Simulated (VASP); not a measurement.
# Mn (P6_3/mmc) in VASP: a series of runs

The runs below take Mn through single point, with PBE.

All numbers are computed with VASP 6.6.1; they aren't measurements. Logs are shortened: lines on timing, memory, paths and dates and some standing lists are left out, and cuts for length are marked.

## Step 1: The cell of the first run

It takes space group P6_3/mmc (No. 194, hexagonal). The conventional cell has a = 2.184 Å, b = 2.184 Å, c = 3.523 Å, α = 90.00°, β = 90.00°, γ = 120.00°. Within 2.9 Å of Mn (site symmetry -6m2) lie 12 Mn at 2.17 to 2.18 Å.

## Step 2: Single point, PBE (volume scaled by 0.68)

File INCAR:

```
PREC = Accurate ; ENCUT = 520
EDIFF = 1E-7 ; ISMEAR = -1
SIGMA = 0.05 ; LREAL = False
LASPH = True ; NELM = 100
ALGO = Normal ; ISIF = 2
LWAVE = False ; LCHARG = True
GGA = PE ; LELF = True
LVHAR = True ; NBANDS = 20
```

File KPOINTS:

```
regular mesh
0
Gamma
  17 17 9
```

File POSCAR:

```
Mn
1.0
    2.1844606730      0.0000000000      0.0000000000
   -1.0922303365      1.8917984364      0.0000000000
    0.0000000000      0.0000000000      3.5232477067
Mn
2
Direct
    0.3333333333      0.6666666667      0.2500000000
    0.6666666667      0.3333333333      0.7500000000
```

Potentials or basis: VASP PAW PBE potentials, release 64 (Mn_pv).

Run with:

```sh
cat potpaw_PBE.64/Mn_pv/POTCAR > POTCAR
mpirun -np 1 vasp_std > vasp.out
```

OUTCAR:

```text
PREC = Accurate
   ENCUT = 520
   EDIFF = 1E-7
   ISMEAR = -1
   LREAL = False
   LASPH = True
   NELM = 100
   ISIF = 2
   GGA = PE

 ion  position               nearest neighbor table
   1  0.333  0.667  0.250-   2 2.17   2 2.17   2 2.17   2 2.17   2 2.17   2 2.17   2 3.08   2 3.08
                             2 3.08   2 3.08   2 3.08   2 3.08
   2  0.667  0.333  0.750-   1 2.17   1 2.17   1 2.17   1 2.17   1 2.17   1 2.17   1 3.08   1 3.08
                             1 3.08   1 3.08   1 3.08   1 3.08

  LATTYP: Found a hexagonal cell.
 ALAT       =     2.1844606730
 C/A-ratio  =     1.6128684532

  Lattice vectors:

 A1 = (   2.1844606730,   0.0000000000,   0.0000000000)
 A2 = (  -1.0922303365,   1.8917984364,   0.0000000000)
 A3 = (   0.0000000000,   0.0000000000,   3.5232477067)

Analysis of symmetry for initial positions (statically):
=====================================================================
 Subroutine PRICEL returns:
 Original cell was already a primitive cell.

 Routine SETGRP: Setting up the symmetry group for a
 hexagonal supercell.

 Subroutine GETGRP returns: Found 24 space group operations
 (whereof 12 operations were pure point group operations)
 out of a pool of 24 trial point group operations.

The static configuration has the point symmetry D_3d.
 The point group associated with its full space group is D_6h.

Analysis of symmetry for dynamics (positions and initial velocities):
=====================================================================
 Subroutine PRICEL returns:
 Original cell was already a primitive cell.

 Routine SETGRP: Setting up the symmetry group for a
 hexagonal supercell.

 Subroutine GETGRP returns: Found 24 space group operations
 (whereof 12 operations were pure point group operations)
 out of a pool of 24 trial point group operations.

The dynamic configuration has the point symmetry D_3d.
 The point group associated with its full space group is D_6h.

 Subroutine INISYM returns: Found 24 space group operations
 (whereof 12 operations are pure point group operations),
 and found     1 'primitive' translations

----------------------------------------------------------------------------------------

[... 84 lines left out ...]
   ISTART =      0    job   : 0-new  1-cont  2-samecut
   ICHARG =      2    charge: 1-file 2-atom 10-const
   ISPIN  =      1    spin polarized calculation?
   LNONCOLLINEAR =      F non collinear calculations
   LSORBIT =      F    spin-orbit coupling
   LASPH  =      T    aspherical Exc in radial PAW
   ENCUT  =  520.0 eV  38.22 Ry    6.18 a.u.   4.06  4.06  6.55*2*pi/ulx,y,z
   NELM   =    100;   NELMIN=  2; NELMDL= -5     # of ELM steps
   EDIFF  = 0.1E-06   stopping-criterion for ELM
   LREAL  =      F    real-space projection
   EDIFFG = 0.1E-05   stopping-criterion for IOM
   NSW    =      0    number of steps for IOM
   IBRION =     -1    ionic relax: 0-MD 1-quasi-New 2-CG
   NFREE  =      0    steps in history (QN), initial steepest desc. (CG)
   ISIF   =      2    stress and relaxation
   ISYM   =      2    0-nonsym 1-usesym 2-fastsym
   POTIM  = 0.5000    time-step for ionic-motion
   TEBEG  =    0.0;   TEEND  =   0.0 temperature during run
   PSTRESS=    0.0 pullay stress
   NELECT =      26.0000    total number of electrons
   NUPDOWN=      -1.0000    fix difference up-down
   EMIN   =  10.00;   EMAX   =-10.00  energy-range for DOS
   EFERMI =   0.00;   METHOD = LEGACY
   ISMEAR =    -1;   SIGMA  =   0.05  broadening in eV -4-tet -1-fermi 0-gaus
   EFERMI_NEDOS =   21; number of points for ismear=-14 and -15
   IALGO  =     38    algorithm
   IMIX   =      4    mixing-type and parameters
     AMIX     =   0.40;   BMIX     =  1.00
     AMIX_MAG =   1.60;   BMIX_MAG =  1.00
  volume/ion in A,a.u.               =       7.28        49.13
  Fermi-wavevector in a.u.,A,eV,Ry     =   1.986149  3.753278 53.672105  3.944788
  Thomas-Fermi vector in A             =   3.005106
   LORBIT       =      0    0 simple, 1 ext, 2 COOP (PROOUT), +10 PAW based schemes
   GGA     = PE    functional components
   LHFCALC =     F    Hartree Fock is set to
   AEXX    =    0.0000 exact exchange contribution
   IVDW    =     0    specifies the selected vdW correction
   LEPSILON=     F    determine dielectric tensor
   LRPA    =     F    only Hartree local field effects (RPA)
 non-spin polarized calculation
  energy-cutoff  :      520.00
  volume of cell :       14.56
 maximum number of plane-waves:       403
   NGX =  9   NGY =  9   NGZ = 13

 number of electron      25.9999994 magnetization

 Free energy of the ion-electron system (eV)
  ---------------------------------------------------
  ext. energy  EPLUGINS =         0.00000000
  ---------------------------------------------------
  free energy    TOTEN  =       -14.08126039 eV

  energy without entropy =      -14.06660869  energy(sigma->0) =      -14.07393454

 E-fermi :  16.9775     XC(G=0): -16.5377

 val. band max:       16.9763426502   @ k =   0.3529   0.1176   0.2222
 cond. band min:      16.9778787967   @ k =   0.4118   0.0588   0.3333
 fundamental gap:      0.0015361465
 Fermi energy:        16.9774506207

 k-point     1 :       0.0000    0.0000    0.0000
  band No.  band energies     occupation
      1     -32.5729      2.00000
      2     -30.3438      2.00000
      3     -30.3438      2.00000
      4     -30.0200      2.00000
      5     -30.0200      2.00000
      6     -29.9822      2.00000
[... 541 lines left out ...]
     19      31.7248      0.00000
     20      36.3327      0.00000

 [... further k-points ...]

------------------------ aborting loop because EDIFF is reached ----------------------------------------

  FORCE on cell =-STRESS in cart. coord.  units (eV):
  Direction    XX          YY          ZZ          XY          YZ          ZX
  --------------------------------------------------------------------------------------
  -------------------------------------------------------------------------------------
  Total       22.8464271     22.8464271     22.8806118      0.0000000      0.0000000      0.0000000
  in kB     2514.0076961   2514.0076961   2517.7693645      0.0000000      0.0000000      0.0000000
  external PRESSURE =    2515.2615856 kB  Pullay stress =       0.0000000 kB

 VOLUME and BASIS-vectors are now :
 -----------------------------------------------------------------------------
  energy-cutoff  :      520.00
  volume of cell :       14.56
      direct lattice vectors                 reciprocal lattice vectors
     2.184460673  0.000000000  0.000000000     0.457778898  0.264298770  0.000000000
    -1.092230336  1.891798436  0.000000000     0.000000000  0.528597540  0.000000000
     0.000000000  0.000000000  3.523247707     0.000000000  0.000000000  0.283829036

 POSITION                                       TOTAL-FORCE (eV/Angst)
 -----------------------------------------------------------------------------------
     -0.00000      1.26120      0.88081         0.000000     -0.000000      0.000000
      1.09223      0.63060      2.64244        -0.000000      0.000000      0.000000
 -----------------------------------------------------------------------------------
    total drift:                               -0.000000      0.000000     -0.000000

  FREE ENERGIE OF THE ION-ELECTRON SYSTEM (eV)
  ---------------------------------------------------
  free  energy   TOTEN  =       -14.0812603920 eV

  energy  without entropy=      -14.0666086905  energy(sigma->0) =      -14.07393454
```

stdout:

```text
POSCAR found type information on POSCAR Mn
 POSCAR found :  1 types and       2 ions
 scaLAPACK will be used
 LDA part: xc-table for (Slater+PW92), standard interpolation
 POSCAR, INCAR and KPOINTS ok, starting setup
 FFT: planning ... GRIDC
 FFT: planning ... GRID_SOFT
 FFT: planning ... GRID
 WAVECAR not read
 entering main loop
```

Run time: 30 s. Hardware: 1 thread of Intel Xeon 6975P-C, shared host; peak memory 0.15 GiB.

Results:

| Quantity | Value |
| --- | --- |
| Free energy | -14.0813 eV |
| Pressure | 251.5 GPa |
| Band gap on the k mesh | zero (band 13 reaches 18.56 eV, above the bottom of band 14 at 15.14 eV) |

Caveat: the cell differs from its parent crystal (volume scaled by 0.68); the run has no spin polarisation.

## Step 3: Single point, PBE

This run uses another cell than the first one, of 8.35 Å³/atom, 1.147 times its volume.

File INCAR:

```
SYSTEM = Mn
PREC = Accurate
ENCUT = 520
EDIFF = 1E-7
ISMEAR = -1
SIGMA = 0.05
LREAL = .False.
LASPH = .True.
NELM = 60
ALGO = Normal
ISIF = 2
LWAVE = .False.
LCHARG = .False.
GGA = PE
NBANDS = 20
```

File KPOINTS:

```
regular mesh
0
Gamma
  17 17 9
  0 0 0
```

File POSCAR:

```
Mn
1.0
    2.2857638534      0.0000000000      0.0000000000
   -1.1428819267      1.9795295641      0.0000000000
    0.0000000000      0.0000000000      3.6910897701
Mn
2
Direct
    0.3333333333      0.6666666667      0.2500000000
    0.6666666667      0.3333333333      0.7500000000
```

Potentials or basis: VASP PAW PBE potentials, release 64 (Mn_pv).

Run with:

```sh
cat potpaw_PBE.64/Mn_pv/POTCAR > POTCAR
mpirun -np 1 vasp_std > vasp.out
```

Run time: 44 s. Hardware: 1 thread of Intel Xeon 6975P-C, shared host; peak memory 0.16 GiB.

Results (log left out):

| Item | Value |
| --- | --- |
| Free energy | -16.4824 eV |
| Pressure | 120.5 GPa |
| Band gap on the k mesh | zero (band 13 reaches 15.73 eV, above the bottom of band 14 at 12.92 eV) |

Stress tensor (GPa, compression positive):
```
120.47   0.00   0.00
  0.00 120.47   0.00
  0.00   0.00 120.56
```

Levels at points of the mesh, in eV from the Fermi level:
| k point | band 9 | band 10 | band 11 | band 12 | band 13 | band 14 | band 15 | band 16 | band 17 | band 18 |
| --- | --- | --- | --- | --- | --- | --- | --- | --- | --- | --- |
| (0.00, 0.00, 0.00) | -1.43 | -1.43 | -1.41 | -0.73 | -0.73 | 0.00 | 0.00 | 1.41 | 2.25 | 2.25 |

Caveat: the run has no spin polarisation. Spin polarisation is off, so any magnetic state and its effect on volume and gap are missing.

## Step 4: Single point, PBE

This run uses another cell than the first one, of 9.42 Å³/atom, 1.294 times its volume.

File INCAR:

```
PREC = Accurate
ENCUT = 520
EDIFF = 1E-6
ISMEAR = -1
SIGMA = 0.05
LREAL = F
LASPH = T
NELM = 60
ALGO = Normal
ISIF = 2
LWAVE = F
LCHARG = T
GGA = PE
LELF = T
LVHAR = T
NBANDS = 20
```

File KPOINTS:

```
Automatic mesh
0
Gamma
  17 17 9
```

File POSCAR:

```
Mn
1.0
    2.3787715681      0.0000000000      0.0000000000
   -1.1893857841      2.0600766078      0.0000000000
    0.0000000000      0.0000000000      3.8450316612
Mn
2
Direct
    0.3333333333      0.6666666667      0.2500000000
    0.6666666667      0.3333333333      0.7500000000
```

Run with:

```sh
cat potpaw_PBE.64/Mn_pv/POTCAR > POTCAR
mpirun -np 1 vasp_std > vasp.out
```

It took 37 s on 1 thread of Intel Xeon 6975P-C, shared host; peak memory 0.17 GiB.

The run converged. Its results:

```yaml
Free_energy: -17.5604 eV
Pressure: 47.5 GPa
Band_gap_on_the_k_mesh: zero (band 13 reaches 13.51 eV, above the bottom of band 14 at 11.15 eV)
```

Stress tensor (GPa, compression positive):
```
47.60  0.00  0.00
 0.00 47.60  0.00
 0.00  0.00 47.44
```

Levels at points of the mesh, in eV from the Fermi level:
```
           k point  band 10  band 11  band 12  band 13  band 14  band 15  band 16  band 17
(0.00, 0.00, 0.00)    -1.17    -1.17    -0.59    -0.59     0.04     0.04     1.02     1.93
```

Caveat: the run has no spin polarisation. Spin polarisation is off, so any magnetic state and its effect on volume and gap are missing.

## Step 5: Overview

```csv
cell,gap on the mesh (eV),pressure (GPa)
"a = 2.184, b = 2.184, c = 3.523 Å, angles 90.0, 90.0, 120.0°, 2 atoms",none,251.5
"a = 2.286, b = 2.286, c = 3.691 Å, angles 90.0, 90.0, 120.0°, 2 atoms",none,120.5
"a = 2.379, b = 2.379, c = 3.845 Å, angles 90.0, 90.0, 120.0°, 2 atoms",none,47.5
```

Alike in all rows: task single point; level PBE; potentials or basis VASP PAW PBE potentials, release 64 (Mn_pv); no spin polarisation; k mesh 17 × 17 × 9; cutoff (eV) 520; smearing fermi-dirac 0.05 eV.

Caveats: the run has no spin polarisation.

Absolute energies hang on the potentials; compare differences alone.
